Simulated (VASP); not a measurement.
## PtS2: single point with LDA

PtS2:

```
Pt S
1.0
     3.54320    0.00000    0.00000
    -1.77160    3.06850    0.00000
     0.00000    0.00000    5.03880
Pt S
1 2
Direct
  0.00000 0.00000 0.00000
  0.33333 0.66667 0.25000
  0.66667 0.33333 0.75000
```

```
Program             : VASP 6.6.1
Task                : single point
Functional          : LDA
Potentials or basis : VASP PAW LDA potentials, release 64 (Pt, S)
Cutoff              : 500 eV
k mesh              : 6 × 6 × 4
Occupations         : gaussian, width 0.05 eV
Spin                : collinear spin, zero start
Starting moments    : [0.0, 0.0, 0.0] μB
```

```yaml
Pressure: -5.5 GPa
Largest_force: 0.696 eV/Å
Band_gap_on_the_k_mesh: 0.45 eV (least direct gap 1.22 eV)
Net_moment: 0.00 μB per cell
Valence_electrons_inside_the_program's_atomic_spheres: Pt 9.43; S 3.61
```

Forces on the atoms (eV/Å):
```
Pt   0.000  0.000  0.000
S    0.000  0.000 -0.696
S    0.000  0.000  0.696
```

Stress tensor (GPa, compression positive):
```
-4.74  0.00  0.00
 0.00 -4.74  0.00
 0.00  0.00 -6.96
```

Levels at points of the mesh, in eV from the valence-band top:
Spin up:
```csv
k point,band 8,band 9,band 10,band 11,band 12,band 13,band 14,band 15
"(0.00, 0.00, 0.00)",-2.27,-1.13,-1.13,0.00,1.72,1.72,4.32,5.02
"(0.50, 0.00, 0.00)",-3.24,-3.11,-3.05,-2.57,1.17,2.37,5.28,6.17
"(0.00, 0.00, 0.50)",-2.96,-1.45,-1.45,-1.28,2.40,2.40,5.36,6.78
"(0.50, 0.00, 0.50)",-3.12,-2.77,-2.69,-1.50,1.32,1.99,4.82,5.01
```
Spin down:
```csv
k point,band 9,band 10,band 11,band 12,band 13,band 14
"(0.00, 0.00, 0.00)",-1.13,-1.13,0.00,1.72,1.72,4.32
"(0.50, 0.00, 0.00)",-3.11,-3.05,-2.57,1.17,2.37,5.28
"(0.00, 0.00, 0.50)",-1.45,-1.45,-1.28,2.40,2.40,5.36
"(0.50, 0.00, 0.50)",-2.77,-2.69,-1.50,1.32,1.99,4.82
```

It took 30 s on 1 thread of Intel Xeon 8481C (shared host), peak memory 0.19 GiB.

Caveat: the cell stands under tension; spin-orbit coupling is left out, which moves the levels of the heavy elements. A k mesh can miss the band edges.
